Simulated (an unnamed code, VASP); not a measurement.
# Two plane-wave programs on Sn

```
CELL_PARAMETERS angstrom
6.15114 0.00000 0.00000
-3.07557 5.32704 0.00000
0.00000 0.00000 3.77092
ATOMIC_POSITIONS crystal
Sn 0.00000 0.00000 0.00000
Sn 0.33333 0.66667 0.50000
Sn 0.66667 0.33333 0.50000
```

Alike in both runs: task relaxation of cell and atoms; functional PBE; k mesh 3 × 3 × 4; occupations gaussian, width 0.1 eV; no spin polarisation.

|  | VASP | unnamed code |
| --- | --- | --- |
| version | VASP 6.6.1 | unnamed code |
| potentials or method | VASP PAW PBE potentials, release 64 (Sn_d), cutoff 500 eV | scalar-relativistic, plane waves, PAW |
| valence electrons in the cell | 42 | 42 |

The unnamed code gave:

| Property | Result |
| --- | --- |
| gap on the k mesh at the Fermi level, each at its own relaxed structure (eV) | none |
| relaxed volume (Å³/atom) | 28.79 |
| relaxed cell length with the largest relative difference (Å) | 3.158 |

**Question.** What did VASP give for the same quantities?

**Answer.** gap on the k mesh at the Fermi level, each at its own relaxed structure (eV): none; relaxed volume (Å³/atom): 28.71; relaxed cell length with the largest relative difference (Å): 2.922.

A gap of «none» marks a metal or a gap that the smearing closes. One of these differences is far larger than is usual between the two programs; its cause wasn't traced.

The k mesh is coarse, so the values compare programs but aren't converged. Noted on VASP's run: the volume moved by over 15 %.
